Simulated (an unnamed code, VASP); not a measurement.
Two plane-wave programs on EuS

The input INCAR:

```
PREC = Accurate
ENCUT = 520
EDIFF = 1E-8
ISMEAR = -1
SIGMA = 0.05
LREAL = False
LASPH = True
NELM = 200
ALGO = Normal
ISIF = 2
LWAVE = False
LCHARG = False
ISPIN = 2
MAGMOM = 7 0
LORBIT = 11
LMAXMIX = 6
GGA = PE
LEFG = True
NBANDS = 22
GGA_COMPAT = False
```

The input KPOINTS:

```
regular mesh
0
Gamma
  10 10 10
```

File POSCAR:

```
EuS
1.0
    0.0000000000      2.9182144553      2.9182144553
    2.9182144553      0.0000000000      2.9182144553
    2.9182144553      2.9182144553      0.0000000000
Eu S
1 1
Direct
    0.0000000000      0.0000000000      0.0000000000
    0.5000000000      0.5000000000      0.5000000000
```

Input for the unnamed code:

```yaml
crystal:
  lattice:
    - [0.0, 2.9182144553, 2.9182144553]
    - [2.9182144553, 0.0, 2.9182144553]
    - [2.9182144553, 2.9182144553, 0.0]
  atoms:
    - { symbol: Eu, position: [0.0, 0.0, 0.0], spin: 7.0 }
    - { symbol: S, position: [0.5, 0.5, 0.5] }
magnetization:
  spin_polarized: true
kpoints:
  mp_grid: { grid: [10, 10, 10] }
scf:
  occupations: { method: fermi_dirac, width: 0.05 }
hamiltonian:
  xc: pbe
  pseudopotentials: { kind: paw }
output:
  forces: true
  stress: true
  eigenvalues: true
  efg: { contact_densities: true }
```

Change from the starting cell: volume scaled by 0.9405, PAW files.

Alike in both runs: task electric field gradients; functional PBE; k mesh 10 × 10 × 10; occupations fermi-dirac, width 0.05 eV; collinear spin.

|  | VASP | unnamed code |
| --- | --- | --- |
| version | VASP 6.6.1 | unnamed code |
| potentials or method | VASP PAW PBE potentials, release 64 (Eu, S) | PAW with the unnamed code's default frozen-core files, scalar-relativistic |
| plane-wave cutoff (eV) | 520 | 420 |
| valence electrons in the cell | 23 | 23 |

VASP gave:

```
pressure (GPa)                                                : 0.0
net moment per atom (μB)                                      : 3.48
size of the moment on the site where the two differ most (μB) : 6.56
```

Which values does the unnamed code return?

Pressure (GPa): 0.4; net moment per atom (μB): 3.48; size of the moment on the site where the two differ most (μB): 6.71.

Site moments also hang on the region over which each program counts them.

Spin-orbit coupling is off throughout.

Cost of the runs:

|  | unnamed code | VASP |
| --- | --- | --- |
| wall time | 13 s | not given |
| run on | 1 thread | 1 core |
| processor | not recorded | AMD EPYC 9R45 (Zen 5) |
| launch command | `dft run input.yaml --threads 1 --pin off --max-ram 3072MiB --backend cpu --events-out ev --progress --plain --runs-dir out` | `mpirun -np 1 vasp_std > vasp.out` |

Each run was timed once on a host shared with other jobs, which can slow it. A run may also have computed things that aren't shown. The unnamed code was a development build. These times show the scale of the cost.
